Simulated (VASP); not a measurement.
# Au (Fm-3m) in VASP: a series of runs

Au is run at these levels: PBEsol; tasks: single point.

All numbers are computed with VASP 6.6.1; they aren't measurements. Logs are shortened: lines on timing, memory, paths and dates and some standing lists are left out, and cuts for length are marked.

## 1. The cell of the first run

It takes space group Fm-3m (No. 225, cubic). The conventional cell has a = 3.884 Å, b = 3.884 Å, c = 3.884 Å, α = 90.00°, β = 90.00°, γ = 90.00°. Au (site symmetry m-3m) has 12 Au at 2.75 Å within 3.6 Å.

## 2. Single point, PBEsol

File INCAR:

```
SYSTEM = Au
PREC = Accurate
ENCUT = 500
EDIFF = 1E-6
ISMEAR = -1
SIGMA = 0.05
LREAL = .False.
LASPH = .True.
NELM = 120
ALGO = Normal
ISIF = 2
LWAVE = .False.
LCHARG = .False.
GGA = PS
NBANDS = 12
GGA_COMPAT = .False.
```

File KPOINTS:

```
Automatic mesh
0
Gamma
  9 9 9
  0 0 0
```

File POSCAR:

```
Au
1.0
    0.0000000000      1.9419505600      1.9419505600
    1.9419505600      0.0000000000      1.9419505600
    1.9419505600      1.9419505600      0.0000000000
Au
1
Direct
    0.0000000000      0.0000000000      0.0000000000
```

Potentials or basis: VASP PAW PBE potentials, release 64 (Au).

Command:

```
$ cat potpaw_PBE.64/Au/POTCAR > POTCAR
$ mpirun -np 1 vasp_std > vasp.out
```

OUTCAR:

```text
SYSTEM = Au
   PREC = Accurate
   ENCUT = 500
   EDIFF = 1E-6
   ISMEAR = -1
   LREAL = .False.
   LASPH = .True.
   NELM = 120
   ISIF = 2
   GGA = PS

 ion  position               nearest neighbor table
   1  0.000  0.000  0.000-

  LATTYP: Found a face centered cubic cell.
 ALAT       =     3.8839011200

  Lattice vectors:

 A1 = (   0.0000000000,   1.9419505600,   1.9419505600)
 A2 = (   1.9419505600,   0.0000000000,   1.9419505600)
 A3 = (   1.9419505600,   1.9419505600,   0.0000000000)

Analysis of symmetry for initial positions (statically):
=====================================================================
 Subroutine PRICEL returns:
 Original cell was already a primitive cell.

 Routine SETGRP: Setting up the symmetry group for a
 face centered cubic supercell.

 Subroutine GETGRP returns: Found 48 space group operations
 (whereof 48 operations were pure point group operations)
 out of a pool of 48 trial point group operations.

The static configuration has the point symmetry O_h .

Analysis of symmetry for dynamics (positions and initial velocities):
=====================================================================
 Subroutine PRICEL returns:
 Original cell was already a primitive cell.

 Routine SETGRP: Setting up the symmetry group for a
 face centered cubic supercell.

 Subroutine GETGRP returns: Found 48 space group operations
 (whereof 48 operations were pure point group operations)
 out of a pool of 48 trial point group operations.

The dynamic configuration has the point symmetry O_h .

 Subroutine INISYM returns: Found 48 space group operations
 (whereof 48 operations are pure point group operations),
 and found     1 'primitive' translations

----------------------------------------------------------------------------------------

                                     Primitive cell

  volume of cell :      14.6469

  direct lattice vectors                    reciprocal lattice vectors
     0.000000000  1.941950560  1.941950560    -0.257473084  0.257473084  0.257473084
     1.941950560  0.000000000  1.941950560     0.257473084 -0.257473084  0.257473084
     1.941950560  1.941950560  0.000000000     0.257473084  0.257473084 -0.257473084

  length of vectors
     2.746332819  2.746332819  2.746332819     0.445956463  0.445956463  0.445956463

  position of ions in fractional coordinates (direct lattice)
     0.000000000  0.000000000  0.000000000

  ion indices of the primitive-cell ions
   primitive index   ion index
                 1           1

----------------------------------------------------------------------------------------

 KPOINTS: Automatic mesh

Automatic generation of k-mesh.
 Grid dimensions read from file:
 generate k-points for:    9    9    9

 Generating k-lattice:

  Cartesian coordinates                     Fractional coordinates (reciprocal lattice)
    -0.028608120  0.028608120  0.028608120     0.111111111  0.000000000  0.000000000
     0.028608120 -0.028608120  0.028608120     0.000000000  0.111111111  0.000000000
     0.028608120  0.028608120 -0.028608120     0.000000000  0.000000000  0.111111111

  Length of vectors
     0.049550718  0.049550718  0.049550718

  Shift w.r.t. Gamma in fractional coordinates (k-lattice)
     0.000000000  0.000000000  0.000000000

 Subroutine IBZKPT returns following result:
 ===========================================

 Found     35 irreducible k-points:

 Following reciprocal coordinates:
            Coordinates               Weight
  0.000000  0.000000  0.000000      1.000000
  0.111111  0.000000  0.000000      8.000000
  0.222222  0.000000  0.000000      8.000000
  0.333333  0.000000  0.000000      8.000000
  0.444444  0.000000  0.000000      8.000000
  0.111111  0.111111  0.000000      6.000000
[... 16 lines left out ...]
 -0.333333  0.333333  0.000000     12.000000
  0.444444  0.444444  0.000000      6.000000
 [... further k-points ...]
   k-points           NKPTS =     35   k-points in BZ     NKDIM =     35   number of bands    NBANDS=     12
   number of dos      NEDOS =    301   number of ions     NIONS =      1
   total plane-waves  NPLWV =   8000
   dimension x,y,z NGX =    20 NGY =   20 NGZ =   20
   dimension x,y,z NGXF=    40 NGYF=   40 NGZF=   40
   ions per type =               1
   NGX,Y,Z   is equivalent  to a cutoff of  12.11, 12.11, 12.11 a.u.
   NGXF,Y,Z  is equivalent  to a cutoff of  24.21, 24.21, 24.21 a.u.
 SYSTEM =  Au
   PREC   = accura    normal or accurate (medium, high low for compatibility)
   ISTART =      0    job   : 0-new  1-cont  2-samecut
   ICHARG =      2    charge: 1-file 2-atom 10-const
   ISPIN  =      1    spin polarized calculation?
   LNONCOLLINEAR =      F non collinear calculations
   LSORBIT =      F    spin-orbit coupling
   LASPH  =      T    aspherical Exc in radial PAW
   ENCUT  =  500.0 eV  36.75 Ry    6.06 a.u.   5.01  5.01  5.01*2*pi/ulx,y,z
   NELM   =    120;   NELMIN=  2; NELMDL= -5     # of ELM steps
   EDIFF  = 0.1E-05   stopping-criterion for ELM
   LREAL  =      F    real-space projection
   EDIFFG = 0.1E-04   stopping-criterion for IOM
   NSW    =      0    number of steps for IOM
   IBRION =     -1    ionic relax: 0-MD 1-quasi-New 2-CG
   NFREE  =      0    steps in history (QN), initial steepest desc. (CG)
   ISIF   =      2    stress and relaxation
   ISYM   =      2    0-nonsym 1-usesym 2-fastsym
   POTIM  = 0.5000    time-step for ionic-motion
   TEBEG  =    0.0;   TEEND  =   0.0 temperature during run
   PSTRESS=    0.0 pullay stress
   NELECT =      11.0000    total number of electrons
   NUPDOWN=      -1.0000    fix difference up-down
   EMIN   =  10.00;   EMAX   =-10.00  energy-range for DOS
   EFERMI =   0.00;   METHOD = LEGACY
   ISMEAR =    -1;   SIGMA  =   0.05  broadening in eV -4-tet -1-fermi 0-gaus
   EFERMI_NEDOS =   21; number of points for ismear=-14 and -15
   IALGO  =     38    algorithm
   IMIX   =      4    mixing-type and parameters
     AMIX     =   0.40;   BMIX     =  1.00
     AMIX_MAG =   1.60;   BMIX_MAG =  1.00
  volume/ion in A,a.u.               =      14.65        98.84
  Fermi-wavevector in a.u.,A,eV,Ry     =   1.488073  2.812050 30.128212  2.214361
  Thomas-Fermi vector in A             =   2.601154
   LORBIT       =      0    0 simple, 1 ext, 2 COOP (PROOUT), +10 PAW based schemes
   GGA     = PS    functional components
   LHFCALC =     F    Hartree Fock is set to
   AEXX    =    0.0000 exact exchange contribution
   IVDW    =     0    specifies the selected vdW correction
   LEPSILON=     F    determine dielectric tensor
   LRPA    =     F    only Hartree local field effects (RPA)
 non-spin polarized calculation
  energy-cutoff  :      500.00
  volume of cell :       14.65
 maximum number of plane-waves:       380
   NGX =  9   NGY =  9   NGZ =  9

 number of electron      10.9999999 magnetization

 Free energy of the ion-electron system (eV)
  ---------------------------------------------------
  ext. energy  EPLUGINS =         0.00000000
  ---------------------------------------------------
  free energy    TOTEN  =        -3.70046731 eV

  energy without entropy =       -3.69840009  energy(sigma->0) =       -3.69943370

 E-fermi :  11.7224     XC(G=0): -13.7963

 val. band max:       11.6510001379   @ k =   0.4444   0.4444   0.0000
 cond. band min:      12.3569555204   @ k =  -0.4444   0.1111   0.0000
 fundamental gap:      0.7059553825
 Fermi energy:        11.7223587652

 k-point     1 :       0.0000    0.0000    0.0000
  band No.  band energies     occupation
      1       0.3837      2.00000
      2       6.4422      2.00000
      3       6.4422      2.00000
      4       6.4422      2.00000
      5       8.4319      2.00000
      6       8.4319      2.00000
      7      26.2024      0.00000
      8      31.0754      0.00000
      9      31.0754      0.00000
     10      31.0754      0.00000
     11      36.4660      0.00000
     12      43.1053      0.00000

 k-point     2 :       0.1111    0.0000    0.0000
  band No.  band energies     occupation
      1       0.8706      2.00000
      2       6.2665      2.00000
      3       6.6137      2.00000
      4       6.6137      2.00000
      5       8.3549      2.00000
      6       8.3549      2.00000
      7      26.8628      0.00000
      8      28.8627      0.00000
      9      31.7759      0.00000
     10      31.7759      0.00000
     11      37.7609      0.00000
     12      40.3565      0.00000

 k-point     3 :       0.2222    0.0000    0.0000
  band No.  band energies     occupation
      1       2.0958      2.00000
      2       6.1131      2.00000
      3       6.8114      2.00000
      4       6.8114      2.00000
      5       8.4822      2.00000
      6       8.4822      2.00000
      7      25.1573      0.00000
      8      27.8131      0.00000
      9      33.4661      0.00000
     10      33.4661      0.00000
     11      34.9946      0.00000
     12      36.9681      0.00000
[... 286 lines left out ...]
 k-point    23 :      -0.3333    0.3333    0.0000
  band No.  band energies     occupation
      1       4.5296      2.00000
      2       5.5082      2.00000
      3       6.6239      2.00000
      4       8.2306      2.00000
      5       9.3933      2.00000
      6      14.7890      0.00000
      7      19.2231      0.00000
      8      20.1482      0.00000
      9      27.5863      0.00000
     10      30.0061      0.00000
     11      38.2750      0.00000
     12      39.0078      0.00000

 k-point    24 :       0.4444    0.4444    0.0000
  band No.  band energies     occupation
      1       3.4392      2.00000
      2       3.8539      2.00000
      3       9.9013      2.00000
      4      10.2332      2.00000
      5      10.2332      2.00000
      6      11.6510      1.61292
      7      20.2988      0.00000
      8      22.7765      0.00000
      9      22.7765      0.00000
     10      30.7593      0.00000
     11      33.8635      0.00000
     12      40.7419      0.00000

 [... further k-points ...]

------------------------ aborting loop because EDIFF is reached ----------------------------------------

  FORCE on cell =-STRESS in cart. coord.  units (eV):
  Direction    XX          YY          ZZ          XY          YZ          ZX
  --------------------------------------------------------------------------------------
  -------------------------------------------------------------------------------------
  Total        3.6251979      3.6251979      3.6251979      0.0000000      0.0000000     -0.0000000
  in kB      396.5498580    396.5498580    396.5498580      0.0000000      0.0000000     -0.0000000
  external PRESSURE =     396.5498580 kB  Pullay stress =       0.0000000 kB

 VOLUME and BASIS-vectors are now :
 -----------------------------------------------------------------------------
  energy-cutoff  :      500.00
  volume of cell :       14.65
      direct lattice vectors                 reciprocal lattice vectors
     0.000000000  1.941950560  1.941950560    -0.257473084  0.257473084  0.257473084
     1.941950560  0.000000000  1.941950560     0.257473084 -0.257473084  0.257473084
     1.941950560  1.941950560  0.000000000     0.257473084  0.257473084 -0.257473084

 POSITION                                       TOTAL-FORCE (eV/Angst)
 -----------------------------------------------------------------------------------
      0.00000      0.00000      0.00000         0.000000      0.000000      0.000000
 -----------------------------------------------------------------------------------
    total drift:                                0.000000      0.000000      0.000000

  FREE ENERGIE OF THE ION-ELECTRON SYSTEM (eV)
  ---------------------------------------------------
  free  energy   TOTEN  =        -3.7004673071 eV

  energy  without entropy=       -3.6984000930  energy(sigma->0) =       -3.69943370
```

Run time: 9.9 s. Hardware: 1 thread of Intel Xeon 8259CL, shared host; peak memory 0.13 GiB.

What came out:

| Item | Value |
| --- | --- |
| Free energy | -3.7005 eV |
| Pressure | 39.7 GPa |
| Band gap on the k mesh | zero (an odd number of electrons rules out a gap without spin polarisation) |

Caveat: the cell stands under pressure; the PAW data sets were made with another functional, which shifts forces and pressure a little; spin-orbit coupling is left out, which moves the levels of the heavy elements.

## 3. Single point, PBEsol

This run uses another cell than the first one, of 13.97 Å³/atom.

File INCAR:

```
SYSTEM = Au
PREC = Accurate ; ENCUT = 500
EDIFF = 1E-6 ; ISMEAR = -1
SIGMA = 0.05 ; LREAL = .FALSE.
LASPH = .TRUE. ; NELM = 120
ALGO = Normal ; ISIF = 2
LWAVE = .FALSE. ; LCHARG = .FALSE.
GGA = PS ; NBANDS = 12
GGA_COMPAT = .FALSE.
```

File KPOINTS:

```
regular mesh
0
G
  9 9 9
  0 0 0
```

File POSCAR:

```
Au
1.0
    0.0000000000      1.9116653448      1.9116653448
    1.9116653448      0.0000000000      1.9116653448
    1.9116653448      1.9116653448      0.0000000000
Au
1
Direct
    0.0000000000      0.0000000000      0.0000000000
```

Potentials or basis: VASP PAW PBE potentials, release 64 (Au).

Command:

```
$ cat potpaw_PBE.64/Au/POTCAR > POTCAR
$ mpirun -np 1 vasp_std > vasp.out
```

It took 9.8 s on 1 thread of Intel Xeon 8259CL, shared host; peak memory 0.13 GiB.

It converged, with:

* Free energy: -3.4925 eV
* Pressure: 59.7 GPa
* Band gap on the k mesh: zero (an odd number of electrons rules out a gap without spin polarisation)

Levels at points of the mesh, in eV from the Fermi level:
| k point | band 2 | band 3 | band 4 | band 5 | band 6 | band 7 | band 8 | band 9 | band 10 | band 11 |
| --- | --- | --- | --- | --- | --- | --- | --- | --- | --- | --- |
| (0.00, 0.00, 0.00) | -5.60 | -5.60 | -5.60 | -3.44 | -3.44 | 14.33 | 19.48 | 19.48 | 19.48 | 25.05 |

Caveat: the cell stands under pressure; the PAW data sets were made with another functional, which shifts forces and pressure a little; spin-orbit coupling is left out, which moves the levels of the heavy elements.

## 4. Single point, PBEsol

This run uses another cell than the first one, of 15.57 Å³/atom.

File INCAR:

```
SYSTEM = Au
PREC = Accurate ; ENCUT = 500
EDIFF = 1E-6 ; ISMEAR = -1
SIGMA = 0.05 ; LREAL = .False.
LASPH = .True. ; NELM = 120
ALGO = Normal ; ISIF = 2
LWAVE = .False. ; LCHARG = .False.
GGA = PS ; NBANDS = 12
GGA_COMPAT = .False.
```

File KPOINTS:

```
Automatic mesh
0
Gamma
  9 9 9
  0 0 0
```

File POSCAR:

```
Au
1.0
    0.0000000000      1.9818613632      1.9818613632
    1.9818613632      0.0000000000      1.9818613632
    1.9818613632      1.9818613632      0.0000000000
Au
1
Direct
    0.0000000000      0.0000000000      0.0000000000
```

Command:

```
$ cat potpaw_PBE.64/Au/POTCAR > POTCAR
$ mpirun -np 1 vasp_std > vasp.out
```

Run time: 8.6 s. Hardware: 1 thread of Intel Xeon 8259CL, shared host; peak memory 0.13 GiB.

It converged, with:

```yaml
Free_energy: -3.8686 eV
Pressure: 19.7 GPa
Band_gap_on_the_k_mesh: zero (an odd number of electrons rules out a gap without spin polarisation)
```

Levels at points of the mesh, in eV from the Fermi level:
```
           k point  band 3  band 4  band 5  band 6  band 7  band 8  band 9  band 10
(0.00, 0.00, 0.00)   -4.96   -4.96   -3.17   -3.17   14.57   19.08   19.08    19.08
```

Caveat: the cell stands under pressure; the PAW data sets were made with another functional, which shifts forces and pressure a little; spin-orbit coupling is left out, which moves the levels of the heavy elements.

## 5. The runs side by side

```csv
cell,gap on the mesh (eV),pressure (GPa)
"a = 2.746 Å, angles 60.0°, 1 atom",none,39.7
"a = 2.704 Å, angles 60.0°, 1 atom",none,59.7
"a = 2.803 Å, angles 60.0°, 1 atom",none,19.7
```

Alike in all rows: task single point; level PBEsol; potentials or basis VASP PAW PBE potentials, release 64 (Au); no spin polarisation; k mesh 9 × 9 × 9; cutoff (eV) 500; smearing fermi-dirac 0.05 eV.

Caveats: the cell stands under pressure; the PAW data sets were made with another functional, which shifts forces and pressure a little; spin-orbit coupling is left out, which moves the levels of the heavy elements.

Absolute energies hang on the potentials; compare differences alone.

The gap in the log of VASP goes by the Fermi energy; the results here count the filled bands.